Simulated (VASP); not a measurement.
# SrO (Fm-3m) in VASP: single point with r2SCAN+rVV10

Aim: the single point of SrO with r2SCAN+rVV10.

All numbers are computed with VASP 6.6.1; they aren't measurements. Logs are shortened: lines on timing, memory, paths and dates and some standing lists are left out, and cuts for length are marked.

## (1) The cell of the first run

It takes space group Fm-3m (No. 225, cubic). The conventional cell has a = 5.141 Å, b = 5.141 Å, c = 5.141 Å, α = 90.00°, β = 90.00°, γ = 90.00°. Sr (site symmetry m-3m) has 6 O at 2.57 Å within 3.4 Å. O (site symmetry m-3m) has 6 Sr at 2.57 Å within 3.4 Å.

## (2) Single point, r2SCAN+rVV10

POSCAR

```
SrO
1.0
    0.0000000000      2.5703698269      2.5703698269
    2.5703698269      0.0000000000      2.5703698269
    2.5703698269      2.5703698269      0.0000000000
Sr O
1 1
Direct
    0.0000000000      0.0000000000      0.0000000000
    0.5000000000      0.5000000000      0.5000000000
```

INCAR.step1

```
SYSTEM = SrO
  ALGO = Normal
  EDIFF = 1E-5
  ENCUT = 660
  GGA = PE
  GGA_COMPAT = .False.
  ISMEAR = 0
  LASPH = .True.
  LCHARG = .False.
  LREAL = .False.
  LWAVE = .True.
  NBANDS = 15
  NELM = 120
  PREC = Accurate
  SIGMA = 0.02
```

INCAR.step2

```
SYSTEM = SrO
  ALGO = Normal
  BPARAM = 11.95
  CPARAM = 0.0093
  EDIFF = 1E-6
  ENCUT = 660
  GGA_COMPAT = .False.
  ISIF = 2
  ISMEAR = 0
  ISTART = 1
  IVDW_NL = 2
  LASPH = .True.
  LCHARG = .False.
  LMIXTAU = .True.
  LREAL = .False.
  LUSE_VDW = .True.
  LWAVE = .False.
  METAGGA = R2SCAN
  NBANDS = 15
  NELM = 120
  PREC = Accurate
  SIGMA = 0.02
```

KPOINTS

```
k-points
0
Gamma
  8 8 8
  0 0 0
```

Potentials or basis: VASP PAW PBE potentials, release 64 (Sr_sv, O).

The run is started by

```sh
$ cat potpaw_PBE.64/Sr_sv/POTCAR potpaw_PBE.64/O/POTCAR > POTCAR
$ cp INCAR.step1 INCAR
$ mpirun -np 1 vasp_std > vasp.out
$ cp INCAR.step2 INCAR
$ mpirun -np 1 vasp_std > vasp.out
```

OUTCAR:

```text
SYSTEM = SrO
   BPARAM = 11.95
   EDIFF = 1E-6
   ENCUT = 660
   ISIF = 2
   ISMEAR = 0
   ISTART = 1
   IVDW_NL = 2
   LASPH = .True.
   LREAL = .False.
   METAGGA = R2SCAN
   NELM = 120
   PREC = Accurate

 ion  position               nearest neighbor table
   1  0.000  0.000  0.000-   2 2.57   2 2.57   2 2.57   2 2.57   2 2.57   2 2.57
   2  0.500  0.500  0.500-   1 2.57   1 2.57   1 2.57   1 2.57   1 2.57   1 2.57

  LATTYP: Found a face centered cubic cell.
 ALAT       =     5.1407396538

  Lattice vectors:

 A1 = (   0.0000000000,   2.5703698269,   2.5703698269)
 A2 = (   2.5703698269,   0.0000000000,   2.5703698269)
 A3 = (   2.5703698269,   2.5703698269,   0.0000000000)

Analysis of symmetry for initial positions (statically):
=====================================================================
 Subroutine PRICEL returns:
 Original cell was already a primitive cell.

 Routine SETGRP: Setting up the symmetry group for a
 face centered cubic supercell.

 Subroutine GETGRP returns: Found 48 space group operations
 (whereof 48 operations were pure point group operations)
 out of a pool of 48 trial point group operations.

The static configuration has the point symmetry O_h .

Analysis of symmetry for dynamics (positions and initial velocities):
=====================================================================
 Subroutine PRICEL returns:
 Original cell was already a primitive cell.

 Routine SETGRP: Setting up the symmetry group for a
 face centered cubic supercell.

 Subroutine GETGRP returns: Found 48 space group operations
 (whereof 48 operations were pure point group operations)
 out of a pool of 48 trial point group operations.

The dynamic configuration has the point symmetry O_h .

 Subroutine INISYM returns: Found 48 space group operations
 (whereof 48 operations are pure point group operations),
 and found     1 'primitive' translations

----------------------------------------------------------------------------------------

                                     Primitive cell

  volume of cell :      33.9638

  direct lattice vectors                    reciprocal lattice vectors
     0.000000000  2.570369827  2.570369827    -0.194524537  0.194524537  0.194524537
     2.570369827  0.000000000  2.570369827     0.194524537 -0.194524537  0.194524537
     2.570369827  2.570369827  0.000000000     0.194524537  0.194524537 -0.194524537

  length of vectors
     3.635051870  3.635051870  3.635051870     0.336926381  0.336926381  0.336926381

  position of ions in fractional coordinates (direct lattice)
     0.000000000  0.000000000  0.000000000
     0.500000000  0.500000000  0.500000000

  ion indices of the primitive-cell ions
   primitive index   ion index
                 1           1
                 2           2

----------------------------------------------------------------------------------------

 KPOINTS: k-points

Automatic generation of k-mesh.
 Grid dimensions read from file:
 generate k-points for:    8    8    8

 Generating k-lattice:

  Cartesian coordinates                     Fractional coordinates (reciprocal lattice)
    -0.024315567  0.024315567  0.024315567     0.125000000  0.000000000  0.000000000
     0.024315567 -0.024315567  0.024315567     0.000000000  0.125000000  0.000000000
     0.024315567  0.024315567 -0.024315567     0.000000000  0.000000000  0.125000000

  Length of vectors
     0.042115798  0.042115798  0.042115798

  Shift w.r.t. Gamma in fractional coordinates (k-lattice)
     0.000000000  0.000000000  0.000000000

 Subroutine IBZKPT returns following result:
 ===========================================

 Found     29 irreducible k-points:

 Following reciprocal coordinates:
            Coordinates               Weight
  0.000000  0.000000  0.000000      1.000000
  0.125000  0.000000  0.000000      8.000000
  0.250000  0.000000  0.000000      8.000000
  0.375000  0.000000  0.000000      8.000000
  0.500000  0.000000  0.000000      4.000000
  0.125000  0.125000  0.000000      6.000000
[... 16 lines left out ...]
  0.500000  0.250000  0.125000     48.000000
 -0.375000  0.250000  0.125000     24.000000
 [... further k-points ...]
   k-points           NKPTS =     29   k-points in BZ     NKDIM =     29   number of bands    NBANDS=     15
   number of dos      NEDOS =    301   number of ions     NIONS =      2
   total plane-waves  NPLWV =  27000
   dimension x,y,z NGX =    30 NGY =   30 NGZ =   30
   dimension x,y,z NGXF=    60 NGYF=   60 NGZF=   60
   ions per type =               1   1
   NGX,Y,Z   is equivalent  to a cutoff of  13.72, 13.72, 13.72 a.u.
   NGXF,Y,Z  is equivalent  to a cutoff of  27.44, 27.44, 27.44 a.u.
 SYSTEM =  SrO
   PREC   = accura    normal or accurate (medium, high low for compatibility)
   ISTART =      1    job   : 0-new  1-cont  2-samecut
   ICHARG =      0    charge: 1-file 2-atom 10-const
   ISPIN  =      1    spin polarized calculation?
   LNONCOLLINEAR =      F non collinear calculations
   LSORBIT =      F    spin-orbit coupling
   LASPH  =      T    aspherical Exc in radial PAW
   ENCUT  =  660.0 eV  48.51 Ry    6.96 a.u.   7.61  7.61  7.61*2*pi/ulx,y,z
   NELM   =    120;   NELMIN=  2; NELMDL=  0     # of ELM steps
   EDIFF  = 0.1E-05   stopping-criterion for ELM
   LREAL  =      F    real-space projection
   EDIFFG = 0.1E-04   stopping-criterion for IOM
   NSW    =      0    number of steps for IOM
   IBRION =     -1    ionic relax: 0-MD 1-quasi-New 2-CG
   NFREE  =      0    steps in history (QN), initial steepest desc. (CG)
   ISIF   =      2    stress and relaxation
   ISYM   =      2    0-nonsym 1-usesym 2-fastsym
   POTIM  = 0.5000    time-step for ionic-motion
   TEBEG  =    0.0;   TEEND  =   0.0 temperature during run
   PSTRESS=    0.0 pullay stress
   NELECT =      16.0000    total number of electrons
   NUPDOWN=      -1.0000    fix difference up-down
   EMIN   =  10.00;   EMAX   =-10.00  energy-range for DOS
   EFERMI =   0.00;   METHOD = LEGACY
   ISMEAR =     0;   SIGMA  =   0.02  broadening in eV -4-tet -1-fermi 0-gaus
   EFERMI_NEDOS =   21; number of points for ismear=-14 and -15
   IALGO  =     38    algorithm
   IMIX   =      4    mixing-type and parameters
     AMIX     =   0.40;   BMIX     =  1.00
     AMIX_MAG =   1.60;   BMIX_MAG =  1.00
  volume/ion in A,a.u.               =      16.98       114.60
  Fermi-wavevector in a.u.,A,eV,Ry     =   1.273823  2.407177 22.077167  1.622626
  Thomas-Fermi vector in A             =   2.406625
   LORBIT       =      0    0 simple, 1 ext, 2 COOP (PROOUT), +10 PAW based schemes
   METAGGA = R2SCAN    functional components
   LHFCALC =     F    Hartree Fock is set to
   AEXX    =    0.0000 exact exchange contribution
   IVDW_NL    =     2    kernel type
   BPARAM     =11.9500
   IVDW    =     0    specifies the selected vdW correction
   LEPSILON=     F    determine dielectric tensor
   LRPA    =     F    only Hartree local field effects (RPA)
 non-spin polarized calculation
 Gauss-broadening in eV      SIGMA  =   0.02
  energy-cutoff  :      660.00
  volume of cell :       33.96
 maximum number of plane-waves:      1325
   NGX = 15   NGY = 15   NGZ = 15

 number of electron      15.9999997 magnetization

 Free energy of the ion-electron system (eV)
  ---------------------------------------------------
  ext. energy  EPLUGINS =         0.00000000
  ---------------------------------------------------
  free energy    TOTEN  =       -26.66129375 eV

  energy without entropy =      -26.66129375  energy(sigma->0) =      -26.66129375

 E-fermi :   1.4437     XC(G=0): -10.6469

 val. band max:        1.3191595613   @ k =   0.0000   0.0000   0.0000
 cond. band min:       5.0185381533   @ k =   0.5000   0.5000   0.0000
 fundamental gap:      3.6993785920
 Fermi energy:         1.4436515724

 k-point     1 :       0.0000    0.0000    0.0000
  band No.  band energies     occupation
      1     -32.1058      2.00000
      2     -14.7082      2.00000
      3     -13.1304      2.00000
      4     -13.1304      2.00000
      5     -13.1304      2.00000
      6       1.3192      2.00000
      7       1.3192      2.00000
      8       1.3192      2.00000
      9       5.9164      0.00000
     10       8.0828      0.00000
     11       8.0828      0.00000
     12       8.0829      0.00000
     13      10.4276      0.00000
     14      10.4276      0.00000
     15      14.5235      0.00000

 k-point     2 :       0.1250    0.0000    0.0000
  band No.  band energies     occupation
      1     -32.0855      2.00000
      2     -14.9933      2.00000
      3     -13.1420      2.00000
      4     -13.1420      2.00000
      5     -12.8955      2.00000
      6       0.8882      2.00000
      7       1.1247      2.00000
      8       1.1247      2.00000
      9       6.6048      0.00000
     10       7.9142      0.00000
     11       8.3964      0.00000
     12       8.3964      0.00000
     13      10.8422      0.00000
     14      10.8422      0.00000
     15      15.5564      0.00000

 k-point     3 :       0.2500    0.0000    0.0000
  band No.  band energies     occupation
      1     -32.0358      2.00000
      2     -15.5050      2.00000
      3     -13.1696      2.00000
      4     -13.1696      2.00000
      5     -12.5056      2.00000
      6       0.0770      2.00000
      7       0.7020      2.00000
      8       0.7020      2.00000
      9       7.8287      0.00000
     10       8.1534      0.00000
     11       9.2487      0.00000
     12       9.2487      0.00000
     13      11.8829      0.00000
     14      11.8829      0.00000
     15      17.6256      0.00000
[... 343 lines left out ...]
 k-point    23 :       0.5000    0.2500    0.1250
  band No.  band energies     occupation
      1     -31.9601      2.00000
      2     -15.6819      2.00000
      3     -13.4919      2.00000
      4     -13.3043      2.00000
      5     -12.4933      2.00000
      6      -0.1960      2.00000
      7       0.3889      2.00000
      8       0.8069      2.00000
      9       7.3720      0.00000
     10       9.0901      0.00000
     11      10.9211      0.00000
     12      11.0212      0.00000
     13      13.1748      0.00000
     14      14.1092      0.00000
     15      16.5958      0.00000

 k-point    24 :      -0.3750    0.2500    0.1250
  band No.  band energies     occupation
      1     -31.9435      2.00000
      2     -15.7448      2.00000
      3     -13.5131      2.00000
      4     -13.3620      2.00000
      5     -12.4670      2.00000
      6      -0.2309      2.00000
      7       0.4594      2.00000
      8       0.5389      2.00000
      9       8.2055      0.00000
     10       8.5773      0.00000
     11      11.3349      0.00000
     12      11.4590      0.00000
     13      13.7019      0.00000
     14      14.9935      0.00000
     15      15.6901      0.00000

 [... further k-points ...]

------------------------ aborting loop because EDIFF is reached ----------------------------------------

  FORCE on cell =-STRESS in cart. coord.  units (eV):
  Direction    XX          YY          ZZ          XY          YZ          ZX
  --------------------------------------------------------------------------------------
  -------------------------------------------------------------------------------------
  Total        0.1146283      0.1146283      0.1146283     -0.0000000     -0.0000000      0.0000000
  in kB        5.4073618      5.4073618      5.4073618     -0.0000000     -0.0000000      0.0000000
  external PRESSURE =       5.4073618 kB  Pullay stress =       0.0000000 kB

 VOLUME and BASIS-vectors are now :
 -----------------------------------------------------------------------------
  energy-cutoff  :      660.00
  volume of cell :       33.96
      direct lattice vectors                 reciprocal lattice vectors
     0.000000000  2.570369827  2.570369827    -0.194524537  0.194524537  0.194524537
     2.570369827  0.000000000  2.570369827     0.194524537 -0.194524537  0.194524537
     2.570369827  2.570369827  0.000000000     0.194524537  0.194524537 -0.194524537

 POSITION                                       TOTAL-FORCE (eV/Angst)
 -----------------------------------------------------------------------------------
      0.00000      0.00000      0.00000         0.000000      0.000000     -0.000000
      2.57037      2.57037      2.57037        -0.000000     -0.000000      0.000000
 -----------------------------------------------------------------------------------
    total drift:                                0.000000      0.000000      0.000000

  FREE ENERGIE OF THE ION-ELECTRON SYSTEM (eV)
  ---------------------------------------------------
  free  energy   TOTEN  =       -26.6612937543 eV

  energy  without entropy=      -26.6612937543  energy(sigma->0) =      -26.66129375
```

Wall time 2.7 min (1 thread of Intel Xeon 8481C, shared host); peak memory 0.29 GiB.

Results:

```yaml
Free_energy: -26.6613 eV
Pressure: 0.5 GPa
Band_gap_on_the_k_mesh: 3.70 eV (least direct gap 3.78 eV)
```

Caveat: the PAW data sets were made with another functional, which shifts forces and pressure a little.
